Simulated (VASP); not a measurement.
Input of a VASP 6.6.1 run:

Contents of INCAR:

```
SYSTEM = Be
PREC = Accurate
ENCUT = 520
EDIFF = 1E-7
ISMEAR = -1
SIGMA = 0.1
LREAL = .False.
LASPH = .True.
NELM = 60
ALGO = Normal
ISIF = 2
LWAVE = .False.
LCHARG = .False.
GGA = B5
ALDAX = 1.0
AGGAX = 1.0
AGGAC = 1.0
ALDAC = 0.0
NBANDS = 9
```

Contents of KPOINTS:

```
regular mesh
0
Gamma
  26 26 15
  0 0 0
```

POSCAR

```
Be
1.0
    2.2720860237      0.0000000000      0.0000000000
   -1.1360430119      1.9676842161      0.0000000000
    0.0000000000      0.0000000000      3.5476339309
Be
2
Direct
    0.3333333333      0.6666666667      0.2500000000
    0.6666666667      0.3333333333      0.7500000000
```

Potentials or basis: VASP PAW PBE potentials, release 64 (Be).

The run is started by

```bash
$ cat potpaw_PBE.64/Be/POTCAR > POTCAR
$ mpirun -np 1 vasp_std > vasp.out
```

Problem. Estimate the pressure.

Solution. 0.1 GPa.

Problem. What does it give for the band gap on the k mesh?

Solution. Zero (bands 2 and 3 overlap by 1.71 eV).

Stress tensor (GPa, compression positive):
```
-0.26  0.00  0.00
 0.00 -0.26  0.00
 0.00  0.00  0.72
```

Caveat: the PAW data sets were made with another functional, which shifts forces and pressure a little.

The BLYP single point behind this (2 atoms in its input) took 71 s of wall time on one MPI rank of Intel Xeon (Emerald Rapids). The host was shared, so the time is rough.
